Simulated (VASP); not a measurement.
# CuSi16 (a cell with a defect) in VASP: notebook

CuSi16 (a cell with a defect) is run at these levels: PBE; tasks: single point.

Program: VASP 6.6.1. These are calculated values, not measurements. Logs are shortened: lines on timing, memory, paths and dates and some standing lists are left out, and cuts for length are marked.

### Step 1. The cell of the first run

The cell holds a defect, 17 atoms: a = 7.679 Å, b = 7.679 Å, c = 7.679 Å, α = 60.00°, β = 60.00°, γ = 60.00°.

### Step 2. Single point, PBE

The input, INCAR:

```
PREC = Accurate
ENCUT = 520
EDIFF = 1E-6
ISMEAR = 0
SIGMA = 0.05
LREAL = False
LASPH = True
NELM = 120
ALGO = Normal
ISIF = 2
LWAVE = False
LCHARG = False
GGA = PE
NBANDS = 52
NELECT = 74.0
GGA_COMPAT = False
```

The input, KPOINTS:

```
Automatic mesh
0
Gamma
  1 1 1
```

The input, POSCAR:

```
CuSi16
1.0
    0.0000000000      5.4300000000      5.4300000000
    5.4300000000      0.0000000000      5.4300000000
    5.4300000000      5.4300000000      0.0000000000
Si Cu
16 1
Direct
   -0.0066620626     -0.0041565378      0.0149751381
    0.1216081952      0.1279722836      0.1270266114
    0.0076811234      0.0009124309      0.4990634438
    0.1137940147      0.1211859116      0.6438341621
    0.0124553407      0.5003639963     -0.0131833333
    0.1216081952      0.6233929098      0.1270266114
    0.0076811234      0.4923430018      0.4990634438
    0.1529003683      0.6173861878      0.6123272560
    0.4959708103      0.0131673112     -0.0074991713
    0.6192523941      0.1258404236      0.1290667587
    0.4880903315      0.0051159300      0.5016778085
    0.6174234807      0.1412330571      0.6185595764
    0.4959708103      0.4983610497     -0.0074991713
    0.6349375691      0.6394939227      0.0860745856
    0.5244395948      0.5089259669      0.4577084715
    0.6174234807      0.6227838858      0.6185595764
    0.7859919890      0.7759411602      0.6621256906
```

Potentials or basis: VASP PAW PBE potentials, release 64 (Si, Cu).

Started as:

```bash
$ cat potpaw_PBE.64/Si/POTCAR potpaw_PBE.64/Cu/POTCAR > POTCAR
$ mpirun -np 1 vasp_gam > vasp.out
```

OUTCAR:

```text
PREC = Accurate
   ENCUT = 520
   EDIFF = 1E-6
   ISMEAR = 0
   LREAL = False
   LASPH = True
   NELM = 120
   ISIF = 2
   GGA = PE
   NELECT = 74.0

 ion  position               nearest neighbor table
   1  0.993  0.996  0.015-   4 2.33   6 2.34   2 2.34  10 2.35
   2  0.122  0.128  0.127-   3 2.33   1 2.34   5 2.34   9 2.35
   3  0.008  0.001  0.499-   4 2.33   2 2.33   8 2.41  12 2.45  17 2.47
   4  0.114  0.121  0.644-   1 2.33   7 2.33   3 2.33  11 2.35
   5  0.012  0.500  0.987-   6 2.34   2 2.34   8 2.35  14 2.37
   6  0.122  0.623  0.127-   7 2.33   1 2.34   5 2.34  13 2.35
   7  0.008  0.492  0.499-   4 2.33   6 2.33   8 2.41  16 2.45  17 2.47
   8  0.153  0.617  0.612-  15 2.34   5 2.35  17 2.35   3 2.41   7 2.41
   9  0.496  0.013  0.993-  10 2.34  12 2.34   2 2.35  14 2.35
  10  0.619  0.126  0.129-  11 2.34  13 2.34   9 2.34   1 2.35
  11  0.488  0.005  0.502-  10 2.34   4 2.35  16 2.40  12 2.40  17 2.54
  12  0.617  0.141  0.619-  15 2.32   9 2.34  17 2.35  11 2.40   3 2.45
  13  0.496  0.498  0.993-  10 2.34  16 2.34   6 2.35  14 2.35
  14  0.635  0.639  0.086-  15 2.33   9 2.35  13 2.35   5 2.37  17 2.66
  15  0.524  0.509  0.458-  16 2.32  12 2.32  14 2.33   8 2.34
  16  0.617  0.623  0.619-  15 2.32  13 2.34  17 2.35  11 2.40   7 2.45
  17  0.786  0.776  0.662-  12 2.35  16 2.35   8 2.35   3 2.47   7 2.47  11 2.54  14 2.66

  LATTYP: Found a face centered cubic cell.
 ALAT       =    10.8600000000

  Lattice vectors:

 A1 = (   0.0000000000,   5.4300000000,   5.4300000000)
 A2 = (   5.4300000000,   0.0000000000,   5.4300000000)
 A3 = (   5.4300000000,   5.4300000000,   0.0000000000)

Analysis of symmetry for initial positions (statically):
=====================================================================
 Subroutine PRICEL returns:
 Original cell was already a primitive cell.

 Routine SETGRP: Setting up the symmetry group for a
 face centered cubic supercell.

 Subroutine GETGRP returns: Found  2 space group operations
 (whereof  2 operations were pure point group operations)
 out of a pool of 48 trial point group operations.

The static configuration has the point symmetry C_1h.

Analysis of symmetry for dynamics (positions and initial velocities):
=====================================================================
 Subroutine PRICEL returns:
 Original cell was already a primitive cell.

 Routine SETGRP: Setting up the symmetry group for a
 face centered cubic supercell.

 Subroutine GETGRP returns: Found  2 space group operations
 (whereof  2 operations were pure point group operations)
 out of a pool of 48 trial point group operations.

The dynamic configuration has the point symmetry C_1h.

 Subroutine INISYM returns: Found  2 space group operations
 (whereof  2 operations are pure point group operations),
 and found     1 'primitive' translations

----------------------------------------------------------------------------------------

                                     Primitive cell

  volume of cell :     320.2060

  direct lattice vectors                    reciprocal lattice vectors
     0.000000000  5.430000000  5.430000000    -0.092081031  0.092081031  0.092081031
     5.430000000  0.000000000  5.430000000     0.092081031 -0.092081031  0.092081031
     5.430000000  5.430000000  0.000000000     0.092081031  0.092081031 -0.092081031

  length of vectors
     7.679179644  7.679179644  7.679179644     0.159489025  0.159489025  0.159489025

  position of ions in fractional coordinates (direct lattice)
     0.993337937  0.995843462  0.014975138
     0.121608195  0.127972284  0.127026611
     0.007681123  0.000912431  0.499063444
     0.113794015  0.121185912  0.643834162
     0.012455341  0.500363996  0.986816667
     0.121608195  0.623392910  0.127026611
     0.007681123  0.492343002  0.499063444
     0.152900368  0.617386188  0.612327256
     0.495970810  0.013167311  0.992500829
     0.619252394  0.125840424  0.129066759
     0.488090331  0.005115930  0.501677808
     0.617423481  0.141233057  0.618559576
     0.495970810  0.498361050  0.992500829
     0.634937569  0.639493923  0.086074586
     0.524439595  0.508925967  0.457708471
     0.617423481  0.622783886  0.618559576
     0.785991989  0.775941160  0.662125691

  ion indices of the primitive-cell ions
   primitive index   ion index
                 1           1
                 2           2
                 3           3
                 4           4
                 5           5
                 6           6
                 7           7
                 8           8
                 9           9
                10          10
                11          11
                12          12
                13          13
                14          14
                15          15
                16          16
                17          17

----------------------------------------------------------------------------------------

 KPOINTS: Automatic mesh

Automatic generation of k-mesh.
 Grid dimensions read from file:
 generate k-points for:    1    1    1

 Generating k-lattice:

  Cartesian coordinates                     Fractional coordinates (reciprocal lattice)
    -0.092081031  0.092081031  0.092081031     1.000000000  0.000000000  0.000000000
     0.092081031 -0.092081031  0.092081031     0.000000000  1.000000000  0.000000000
     0.092081031  0.092081031 -0.092081031     0.000000000  0.000000000  1.000000000

  Length of vectors
     0.159489025  0.159489025  0.159489025

  Shift w.r.t. Gamma in fractional coordinates (k-lattice)
     0.000000000  0.000000000  0.000000000

 Subroutine IBZKPT returns following result:
 ===========================================

 Found      1 irreducible k-points:

 Following reciprocal coordinates:
            Coordinates               Weight
  0.000000  0.000000  0.000000      1.000000
   k-points           NKPTS =      1   k-points in BZ     NKDIM =      1   number of bands    NBANDS=     52
   number of dos      NEDOS =    301   number of ions     NIONS =     17
   total plane-waves  NPLWV = 216000
   dimension x,y,z NGX =    60 NGY =   60 NGZ =   60
   dimension x,y,z NGXF=   120 NGYF=  120 NGZF=  120
   ions per type =              16   1
   NGX,Y,Z   is equivalent  to a cutoff of  12.99, 12.99, 12.99 a.u.
   NGXF,Y,Z  is equivalent  to a cutoff of  25.98, 25.98, 25.98 a.u.
 SYSTEM =  unknown system
   PREC   = accura    normal or accurate (medium, high low for compatibility)
   ISTART =      0    job   : 0-new  1-cont  2-samecut
   ICHARG =      2    charge: 1-file 2-atom 10-const
   ISPIN  =      1    spin polarized calculation?
   LNONCOLLINEAR =      F non collinear calculations
   LSORBIT =      F    spin-orbit coupling
   LASPH  =      T    aspherical Exc in radial PAW
   ENCUT  =  520.0 eV  38.22 Ry    6.18 a.u.  14.28 14.28 14.28*2*pi/ulx,y,z
   NELM   =    120;   NELMIN=  2; NELMDL= -5     # of ELM steps
   EDIFF  = 0.1E-05   stopping-criterion for ELM
   LREAL  =      F    real-space projection
   EDIFFG = 0.1E-04   stopping-criterion for IOM
   NSW    =      0    number of steps for IOM
   IBRION =     -1    ionic relax: 0-MD 1-quasi-New 2-CG
   NFREE  =      0    steps in history (QN), initial steepest desc. (CG)
   ISIF   =      2    stress and relaxation
   ISYM   =      2    0-nonsym 1-usesym 2-fastsym
   POTIM  = 0.5000    time-step for ionic-motion
   TEBEG  =    0.0;   TEEND  =   0.0 temperature during run
   PSTRESS=    0.0 pullay stress
   NELECT =      74.0000    total number of electrons
   NUPDOWN=      -1.0000    fix difference up-down
   EMIN   =  10.00;   EMAX   =-10.00  energy-range for DOS
   EFERMI =   0.00;   METHOD = LEGACY
   ISMEAR =     0;   SIGMA  =   0.05  broadening in eV -4-tet -1-fermi 0-gaus
   EFERMI_NEDOS =   21; number of points for ismear=-14 and -15
   IALGO  =     38    algorithm
   IMIX   =      4    mixing-type and parameters
     AMIX     =   0.40;   BMIX     =  1.00
     AMIX_MAG =   1.60;   BMIX_MAG =  1.00
  volume/ion in A,a.u.               =      18.84       127.11
  Fermi-wavevector in a.u.,A,eV,Ry     =   1.004636  1.898488 13.732283  1.009294
  Thomas-Fermi vector in A             =   2.137265
   LORBIT       =      0    0 simple, 1 ext, 2 COOP (PROOUT), +10 PAW based schemes
   GGA     = PE    functional components
   LHFCALC =     F    Hartree Fock is set to
   AEXX    =    0.0000 exact exchange contribution
   IVDW    =     0    specifies the selected vdW correction
   LEPSILON=     F    determine dielectric tensor
   LRPA    =     F    only Hartree local field effects (RPA)
 non-spin polarized calculation
 Gauss-broadening in eV      SIGMA  =   0.05
  energy-cutoff  :      520.00
  volume of cell :      320.21
 maximum number of plane-waves:      4305
 NGX is ok and might be reduce to    60

 number of electron      74.0000003 magnetization

 Free energy of the ion-electron system (eV)
  ---------------------------------------------------
  ext. energy  EPLUGINS =         0.00000000
  ---------------------------------------------------
  free energy    TOTEN  =       -76.10556716 eV

  energy without entropy =      -76.06825743  energy(sigma->0) =      -76.08691229

 E-fermi :   6.4996     XC(G=0):  -9.5160

 val. band max:        6.4654090925   @ k =   0.0000   0.0000   0.0000
 cond. band min:       6.5327185325   @ k =   0.0000   0.0000   0.0000
 fundamental gap:      0.0673094400
 Fermi energy:         6.4995789933

 k-point     1 :       0.0000    0.0000    0.0000
  band No.  band energies     occupation
      1      -5.7688      2.00000
      2      -3.4458      2.00000
      3      -3.3718      2.00000
      4      -3.3510      2.00000
      5      -3.3103      2.00000
      6      -1.8449      2.00000
      7      -1.6040      2.00000
      8      -1.5991      2.00000
      9      -1.5728      2.00000
     10      -1.5664      2.00000
     11      -1.5319      2.00000
     12      -1.0015      2.00000
     13      -0.7089      2.00000
     14      -0.6755      2.00000
     15      -0.6610      2.00000
     16       1.9660      2.00000
     17       1.9871      2.00000
     18       2.2630      2.00000
     19       2.3156      2.00000
     20       2.3221      2.00000
     21       3.2439      2.00000
     22       3.2495      2.00000
     23       3.5050      2.00000
     24       3.5501      2.00000
     25       3.6269      2.00000
     26       3.6347      2.00000
     27       5.1032      2.00000
     28       5.1243      2.00000
     29       5.1500      2.00000
     30       5.2092      2.00000
     31       5.2125      2.00000
     32       5.2478      2.00000
     33       5.4803      2.00000
     34       5.5117      2.00000
     35       5.9479      2.00000
     36       6.4134      1.98522
     37       6.4654      1.66619
     38       6.5327      0.34859
     39       6.8721      0.00000
     40       7.0535      0.00000
     41       7.0552      0.00000
     42       7.1731      0.00000
     43       7.2001      0.00000
     44       7.7779      0.00000
     45       7.8262      0.00000
     46       7.9365      0.00000
     47       7.9571      0.00000
     48       8.5887      0.00000
     49       8.6706      0.00000
 [bands above 49 left out]

------------------------ aborting loop because EDIFF is reached ----------------------------------------

  FORCE on cell =-STRESS in cart. coord.  units (eV):
  Direction    XX          YY          ZZ          XY          YZ          ZX
  --------------------------------------------------------------------------------------
  -------------------------------------------------------------------------------------
  Total       10.2827433      9.4973437     10.2827433      0.1642775     -0.1642774      1.1265773
  in kB       51.4505584     47.5207465     51.4505584      0.8219763     -0.8219753      5.6369231
  external PRESSURE =      50.1406211 kB  Pullay stress =       0.0000000 kB

 VOLUME and BASIS-vectors are now :
 -----------------------------------------------------------------------------
  energy-cutoff  :      520.00
  volume of cell :      320.21
      direct lattice vectors                 reciprocal lattice vectors
     0.000000000  5.430000000  5.430000000    -0.092081031  0.092081031  0.092081031
     5.430000000  0.000000000  5.430000000     0.092081031 -0.092081031  0.092081031
     5.430000000  5.430000000  0.000000000     0.092081031  0.092081031 -0.092081031

 POSITION                                       TOTAL-FORCE (eV/Angst)
 -----------------------------------------------------------------------------------
      5.48874      5.47514     10.80125        -0.251345      0.241909      0.251345
      1.38464      1.35009      1.35522         0.939552      0.251702      0.081078
      2.71487      2.75162      0.04666        -0.433913      0.479281      0.342755
      4.15406      4.11392      1.27594         0.132893     -0.603817     -0.132893
      8.07539      5.42605      2.78461        -0.399930      0.063186      0.399930
      4.07478      1.35009      4.04536        -0.081078      0.251702     -0.939552
      5.38334      2.75162      2.71513        -0.342755      0.479281      0.433913
      6.67734      4.15519      4.18266         0.733702     -0.493783     -0.733702
      5.46078      8.08240      2.76462        -0.340434      0.192994      0.407665
      1.38415      4.06337      4.04585         0.722074     -0.453636     -0.722074
      2.75189      5.37444      2.67811        -0.211649     -0.106881      0.211649
      4.12567      6.71139      4.11951        -0.087907      0.100603     -1.068467
      8.09538      8.08240      5.39922        -0.407665      0.192994      0.340434
      3.93984      3.91510      6.92016        -0.226316     -1.000749      0.226316
      5.24883      5.33306      5.61118        -0.769944      0.220128      0.769944
      6.74049      6.71139      6.73433         1.068467      0.100603      0.087907
      7.80870      7.86328      8.48130        -0.043756      0.084481      0.043756
 -----------------------------------------------------------------------------------
    total drift:                                0.000014     -0.000317     -0.000010

  FREE ENERGIE OF THE ION-ELECTRON SYSTEM (eV)
  ---------------------------------------------------
  free  energy   TOTEN  =       -76.1055671576 eV

  energy  without entropy=      -76.0682574284  energy(sigma->0) =      -76.08691229
```

It used 74 s of CPU time on 1 thread of Intel(R) Xeon(R) Processor (Emerald Rapids) (shared host).

Results:

```
Free energy   : -76.1056 eV
Largest force : 1.149 eV/Å
```

Forces in eV/Å, atoms in the order of the input:
```
Si  -0.251  0.242  0.251
Si   0.940  0.252  0.081
Si  -0.434  0.479  0.343
Si   0.133 -0.604 -0.133
Si  -0.400  0.063  0.400
Si  -0.081  0.252 -0.940
Si  -0.343  0.479  0.434
Si   0.734 -0.494 -0.734
Si  -0.340  0.193  0.408
Si   0.722 -0.454 -0.722
Si  -0.212 -0.107  0.212
Si  -0.088  0.101 -1.068
Si  -0.408  0.193  0.340
Si  -0.226 -1.001  0.226
Si  -0.770  0.220  0.770
Si   1.068  0.101  0.088
Cu  -0.044  0.084  0.044
```

Levels at points of the mesh, in eV from the Fermi level:
```csv
k point,band 34,band 35,band 36,band 37,band 38,band 39,band 40,band 41
"(0.00, 0.00, 0.00)",-0.99,-0.55,-0.09,-0.03,0.03,0.37,0.55,0.56
```

Caveat: the k points lie up to 1.00 Å⁻¹ apart, too coarse for converged energies, forces and pressures; the cell carries a net charge on a neutralising background, which shifts energy and pressure; the cell is charged against a uniform background, so pressure and absolute levels hang on convention.

(Part 1 of 2 ends here.)
